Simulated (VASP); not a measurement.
HfO2: single point with PBE+D3(BJ)

The system is HfO2, a slab with vacuum.

```xyz
3
Lattice="3.3290 0.0000 0.0000 -1.6645 2.8830 0.0000 0.0000 0.0000 32.0000" Properties=species:S:1:pos:R:3 pbc="T T T"
Hf    0.0000    0.0000   16.0000
O     0.0000    1.9220   16.8725
O     1.6645    0.9610   15.1275
```

```yaml
Program: VASP 6.6.1
Task: single point
Functional: PBE
Dispersion: D3(BJ)
Potentials_or_basis: VASP PAW PBE potentials, release 64 (Hf_pv, O)
Cutoff: 520 eV
k_mesh: 9 × 9 × 1
Occupations: gaussian, width 0.02 eV
Spin: no spin polarisation
```

The largest force is 0.796 eV/Å. The band gap on the k mesh is 4.61 eV (least direct gap 5.08 eV) and the dispersion energy per atom is -0.102 eV.

Forces in eV/Å, atoms in the order of the input:
```
Hf   0.000  0.000  0.000
O    0.000  0.000  0.796
O    0.000  0.000 -0.796
```

Levels at points of the mesh, in eV from the valence-band top:
```csv
k point,band 8,band 9,band 10,band 11,band 12,band 13,band 14,band 15
"(0.00, 0.00, 0.00)",-2.92,-0.69,-0.22,-0.22,5.01,5.03,5.03,6.83
```

Wall time 2.4 min on 1 thread of Intel Xeon 8481C, on a shared host, peak memory 0.48 GiB.

Caveat: spin-orbit coupling is left out, which moves the levels of the heavy elements.
